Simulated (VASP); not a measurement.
# Al in VASP: single point with PBEsol

Aim: the single point of Al with PBEsol.

All numbers are computed with VASP 6.6.1; they aren't measurements. Logs are shortened: lines on timing, memory, paths and dates and some standing lists are left out, and cuts for length are marked.

### Step 1. The cell of the first run

The cell holds a slab with vacuum, 4 atoms: a = 2.973 Å, b = 2.973 Å, c = 28.610 Å, α = 90.00°, β = 90.00°, γ = 120.00°.

### Step 2. Single point, PBEsol

The input, INCAR:

```
SYSTEM = Al
PREC     = Accurate       ! precision mode
ENCUT    = 400            ! plane-wave cutoff, eV
EDIFF    = 1E-6           ! SCF threshold, eV
ISMEAR   = 1              ! smearing method
SIGMA    = 0.1            ! smearing width, eV
LREAL    = .False.        ! projectors in reciprocal space
LASPH    = .True.         ! aspherical terms in the spheres
NELM     = 120            ! most SCF steps
ALGO     = Normal         ! electronic algorithm
ISIF     = 2              ! what is computed and relaxed
LWAVE    = .False.        ! write WAVECAR
LCHARG   = .True.         ! write CHGCAR
LDIPOL   = .True.       
IDIPOL   = 3            
DIPOL    = 0.5 0.5 0.664
GGA      = PS             ! functional
LELF     = .True.         ! ELF
LVHAR    = .True.       
LVACPOTAV= .True.       
NBANDS   = 14             ! bands
GGA_COMPAT= .False.      
NELMDL   = -8
```

The input, KPOINTS:

```
regular mesh
0
Gamma
  15 15 1
  0 0 0
```

The input, POSCAR:

```
Al
1.0
    2.9725983192      0.0000000288      0.0000000000
   -1.4862991846      2.5743456453      0.0000000000
    0.0000000000      0.0000000000     28.6101318112
Al
4
Direct
    0.0000000000      0.0000000000      0.5494695382
    0.6666666667      0.3333333333      0.6260113719
    0.3333333333      0.6666666667      0.7022544648
    0.0000000000      0.0000000000      0.7798801146
```

Potentials or basis: VASP PAW PBE potentials, release 64 (Al).

Started as:

```console
$ cat potpaw_PBE.64/Al/POTCAR > POTCAR
$ mpirun -np 1 vasp_std > vasp.out
```

OUTCAR:

```text
SYSTEM = Al
   PREC = Accurate
   ENCUT = 400
   EDIFF = 1E-6
   ISMEAR = 1
   LREAL = .False.
   LASPH = .True.
   NELM = 120
   ISIF = 2
   GGA = PS
   NELMDL = -8

 ion  position               nearest neighbor table
   1  0.000  0.000  0.549-   2 2.78   2 2.78   2 2.78
   2  0.667  0.333  0.626-   3 2.78   3 2.78   3 2.78   1 2.78   1 2.78   1 2.78
   3  0.333  0.667  0.702-   2 2.78   2 2.78   2 2.78   4 2.81   4 2.81   4 2.81
   4  0.000  0.000  0.780-   3 2.81   3 2.81   3 2.81

  LATTYP: Found a hexagonal cell.
 ALAT       =     2.9725983192
 C/A-ratio  =     9.6246208667

  Lattice vectors:

 A1 = (   2.9725983192,   0.0000000288,   0.0000000000)
 A2 = (  -1.4862991846,   2.5743456453,   0.0000000000)
 A3 = (   0.0000000000,   0.0000000000,  28.6101318112)

Analysis of symmetry for initial positions (statically):
=====================================================================
 Subroutine PRICEL returns:
 Original cell was already a primitive cell.

 Routine SETGRP: Setting up the symmetry group for a
 hexagonal supercell.

 Subroutine GETGRP returns: Found  6 space group operations
 (whereof  6 operations were pure point group operations)
 out of a pool of 24 trial point group operations.

The static configuration has the point symmetry C_3v.

Analysis of symmetry for dynamics (positions and initial velocities):
=====================================================================
 Subroutine PRICEL returns:
 Original cell was already a primitive cell.

 Routine SETGRP: Setting up the symmetry group for a
 hexagonal supercell.

 Subroutine GETGRP returns: Found  6 space group operations
 (whereof  6 operations were pure point group operations)
 out of a pool of 24 trial point group operations.

The dynamic configuration has the point symmetry C_3v.

 Subroutine INISYM returns: Found  6 space group operations
 (whereof  6 operations are pure point group operations),
 and found     1 'primitive' translations

----------------------------------------------------------------------------------------

                                     Primitive cell

  volume of cell :     218.9389

  direct lattice vectors                    reciprocal lattice vectors
     2.972598319  0.000000029  0.000000000     0.336406028  0.194224115  0.000000000
    -1.486299185  2.574345645  0.000000000    -0.000000004  0.388448224  0.000000000
     0.000000000  0.000000000 28.610131811     0.000000000  0.000000000  0.034952653

  length of vectors
     2.972598319  2.972598319 28.610131811     0.388448224  0.388448224  0.034952653

  position of ions in fractional coordinates (direct lattice)
     0.000000000  0.000000000  0.549469538
     0.666666667  0.333333333  0.626011372
     0.333333333  0.666666667  0.702254465
     0.000000000  0.000000000  0.779880115

  ion indices of the primitive-cell ions
   primitive index   ion index
                 1           1
                 2           2
                 3           3
                 4           4

----------------------------------------------------------------------------------------

 KPOINTS: regular mesh

Automatic generation of k-mesh.
 Grid dimensions read from file:
 generate k-points for:   15   15    1

 Generating k-lattice:

  Cartesian coordinates                     Fractional coordinates (reciprocal lattice)
     0.022427069  0.012948274  0.000000000     0.066666667  0.000000000  0.000000000
    -0.000000000  0.025896548  0.000000000     0.000000000  0.066666667  0.000000000
     0.000000000  0.000000000  0.034952653     0.000000000  0.000000000  1.000000000

  Length of vectors
     0.025896548  0.025896548  0.034952653

  Shift w.r.t. Gamma in fractional coordinates (k-lattice)
     0.000000000  0.000000000  0.000000000

 Subroutine IBZKPT returns following result:
 ===========================================

 Found     27 irreducible k-points:

 Following reciprocal coordinates:
            Coordinates               Weight
  0.000000  0.000000  0.000000      1.000000
  0.066667 -0.000000  0.000000      6.000000
  0.133333  0.000000  0.000000      6.000000
  0.200000  0.000000  0.000000      6.000000
  0.266667  0.000000  0.000000      6.000000
  0.333333  0.000000  0.000000      6.000000
[... 16 lines left out ...]
  0.333333  0.200000  0.000000     12.000000
  0.400000  0.200000  0.000000      6.000000
 [... further k-points ...]
   k-points           NKPTS =     27   k-points in BZ     NKDIM =     27   number of bands    NBANDS=     14
   number of dos      NEDOS =    301   number of ions     NIONS =      4
   total plane-waves  NPLWV =  76800
   dimension x,y,z NGX =    20 NGY =   20 NGZ =  192
   dimension x,y,z NGXF=    40 NGYF=   40 NGZF=  384
   ions per type =               4
   NGX,Y,Z   is equivalent  to a cutoff of  11.19, 11.19, 11.16 a.u.
   NGXF,Y,Z  is equivalent  to a cutoff of  22.37, 22.37, 22.31 a.u.
 SYSTEM =  Al
   PREC   = accura    normal or accurate (medium, high low for compatibility)
   ISTART =      0    job   : 0-new  1-cont  2-samecut
   ICHARG =      2    charge: 1-file 2-atom 10-const
   ISPIN  =      1    spin polarized calculation?
   LNONCOLLINEAR =      F non collinear calculations
   LSORBIT =      F    spin-orbit coupling
   LASPH  =      T    aspherical Exc in radial PAW
   ENCUT  =  400.0 eV  29.40 Ry    5.42 a.u.   4.85  4.85 46.66*2*pi/ulx,y,z
   NELM   =    120;   NELMIN=  2; NELMDL= -8     # of ELM steps
   EDIFF  = 0.1E-05   stopping-criterion for ELM
   LREAL  =      F    real-space projection
   EDIFFG = 0.1E-04   stopping-criterion for IOM
   NSW    =      0    number of steps for IOM
   IBRION =     -1    ionic relax: 0-MD 1-quasi-New 2-CG
   NFREE  =      0    steps in history (QN), initial steepest desc. (CG)
   ISIF   =      2    stress and relaxation
   ISYM   =      2    0-nonsym 1-usesym 2-fastsym
   POTIM  = 0.5000    time-step for ionic-motion
   TEBEG  =    0.0;   TEEND  =   0.0 temperature during run
   PSTRESS=    0.0 pullay stress
   NELECT =      12.0000    total number of electrons
   NUPDOWN=      -1.0000    fix difference up-down
   EMIN   =  10.00;   EMAX   =-10.00  energy-range for DOS
   EFERMI =   0.00;   METHOD = LEGACY
   ISMEAR =     1;   SIGMA  =   0.10  broadening in eV -4-tet -1-fermi 0-gaus
   EFERMI_NEDOS =   21; number of points for ismear=-14 and -15
   IALGO  =     38    algorithm
   IMIX   =      4    mixing-type and parameters
     AMIX     =   0.40;   BMIX     =  1.00
     AMIX_MAG =   1.60;   BMIX_MAG =  1.00
  volume/ion in A,a.u.               =      54.73       369.37
  Fermi-wavevector in a.u.,A,eV,Ry     =   0.621862  1.175149  5.261547  0.386713
  Thomas-Fermi vector in A             =   1.681516
   LORBIT       =      0    0 simple, 1 ext, 2 COOP (PROOUT), +10 PAW based schemes
   GGA     = PS    functional components
   LHFCALC =     F    Hartree Fock is set to
   AEXX    =    0.0000 exact exchange contribution
   IVDW    =     0    specifies the selected vdW correction
   LEPSILON=     F    determine dielectric tensor
   LRPA    =     F    only Hartree local field effects (RPA)
 non-spin polarized calculation
 Methfessel and Paxton  Order N= 1 SIGMA  =   0.10
  energy-cutoff  :      400.00
  volume of cell :      218.94
 maximum number of plane-waves:      4035
 NGX is ok and might be reduce to    20

 dipolmoment           0.000000      0.000000      0.001039 electrons x Angstroem

 number of electron      12.0000000 magnetization

 dipolmoment           0.000000      0.000000     -0.000631 electrons x Angstroem

 Free energy of the ion-electron system (eV)
  ---------------------------------------------------
  ext. energy  EPLUGINS =         0.00000000
  ---------------------------------------------------
  free energy    TOTEN  =       -15.28636720 eV

  energy without entropy =      -15.28687038  energy(sigma->0) =      -15.28653493

 E-fermi :  -0.4610     XC(G=0):  -3.7925

 val. band max:       -0.4944002976   @ k =   0.4000   0.1333   0.0000
 cond. band min:      -0.4499035826   @ k =   0.3333   0.2000   0.0000
 fundamental gap:      0.0444967150
 Fermi energy:        -0.4609633131

 k-point     1 :       0.0000    0.0000    0.0000
  band No.  band energies     occupation
      1     -11.0291      2.00000
      2      -9.8220      2.00000
      3      -8.0100      2.00000
      4      -5.4789      2.00000
      5      -3.1718      2.00000
      6      -0.0100     -0.00000
      7       2.3813      0.00000
      8       3.4978      0.00000
      9       3.6811      0.00000
     10       4.4600      0.00000
     11       4.5256      0.00000
     12       5.9652      0.00000
     13       6.0324      0.00000
     14       7.9688      0.00000

 k-point     2 :       0.0667   -0.0000    0.0000
  band No.  band energies     occupation
      1     -10.9302      2.00000
      2      -9.7237      2.00000
      3      -7.9125      2.00000
      4      -5.3815      2.00000
      5      -3.0795      2.00000
      6       0.0817     -0.00000
      7       2.4732      0.00000
      8       3.5951      0.00000
      9       3.7808      0.00000
     10       4.5537      0.00000
     11       4.6227      0.00000
     12       6.0508      0.00000
     13       6.1162      0.00000
     14       7.2313      0.00000
[... 343 lines left out ...]
      1      -6.2593      2.00000
      2      -5.0890      2.00000
      3      -3.4405      2.00000
      4      -3.3507      2.00000
      5      -2.2368      2.00000
      6      -0.9211      2.00000
      7      -0.5566      2.03993
      8      -0.4499      0.81407
      9       0.6505     -0.00000
     10       1.4272     -0.00000
     11       2.0633      0.00000
     12       2.4992      0.00000
     13       4.2005      0.00000
     14       4.5608      0.00000

 k-point    24 :       0.4000    0.2000    0.0000
  band No.  band energies     occupation
      1      -4.9325      2.00000
      2      -4.9217      2.00000
      3      -3.8255      2.00000
      4      -3.7359      2.00000
      5      -2.2131      2.00000
      6      -1.7252      2.00000
      7      -0.7702      2.00011
      8       0.0695     -0.00000
      9       0.8230     -0.00000
     10       0.8454     -0.00000
     11       2.1973      0.00000
     12       2.5943      0.00000
     13       3.0345      0.00000
     14       4.6843      0.00000

 [... further k-points ...]

------------------------ aborting loop because EDIFF is reached ----------------------------------------

  FORCE on cell =-STRESS in cart. coord.  units (eV):
  Direction    XX          YY          ZZ          XY          YZ          ZX
  --------------------------------------------------------------------------------------
  -------------------------------------------------------------------------------------
  Total       -3.1471914     -3.1471914      0.9752698      0.0000000      0.0000000      0.0000000
  in kB      -23.0308936    -23.0308936      7.1369459      0.0000000      0.0000000      0.0000000
  external PRESSURE =     -12.9749471 kB  Pullay stress =       0.0000000 kB

 VOLUME and BASIS-vectors are now :
 -----------------------------------------------------------------------------
  energy-cutoff  :      400.00
  volume of cell :      218.94
      direct lattice vectors                 reciprocal lattice vectors
     2.972598319  0.000000029  0.000000000     0.336406028  0.194224115  0.000000000
    -1.486299185  2.574345645  0.000000000    -0.000000004  0.388448224  0.000000000
     0.000000000  0.000000000 28.610131811     0.000000000  0.000000000  0.034952653

 POSITION                                       TOTAL-FORCE (eV/Angst)
 -----------------------------------------------------------------------------------
      0.00000      0.00000     15.72040        -0.000000      0.000000     -0.200266
      1.48630      0.85812     17.91027        -0.000000      0.000000      0.042974
     -0.00000      1.71623     20.09159         0.000000     -0.000000      0.065809
      0.00000      0.00000     22.31247        -0.000000      0.000000      0.091483
 -----------------------------------------------------------------------------------
    total drift:                                0.000000     -0.000000     -0.000027

  FREE ENERGIE OF THE ION-ELECTRON SYSTEM (eV)
  ---------------------------------------------------
  free  energy   TOTEN  =       -15.2863672025 eV

  energy  without entropy=      -15.2868703771  energy(sigma->0) =      -15.28653493

 vacuum level on the upper side and lower side of the slab         3.677         3.692
```

It took 2.1 min on 1 thread of Intel Xeon (Emerald Rapids), shared host; peak memory 0.27 GiB.

What came out:

```yaml
Free_energy: -15.2864 eV
Largest_force: 0.200 eV/Å
Band_gap_on_the_k_mesh: zero (bands 6 and 7 overlap by 2.18 eV)
```

Forces on the atoms (eV/Å):
```
Al   0.000  0.000 -0.200
Al   0.000  0.000  0.043
Al   0.000  0.000  0.066
Al   0.000  0.000  0.091
```

Levels at points of the mesh, in eV from the Fermi level:
```
           k point  band 3  band 4  band 5  band 6  band 7  band 8  band 9  band 10
(0.00, 0.00, 0.00)   -7.55   -5.02   -2.71    0.45    2.84    3.96    4.14     4.92
```

Caveat: the PAW data sets were made with another functional, which shifts forces and pressure a little.

The gap in the log of VASP goes by the Fermi energy; the results here count the filled bands.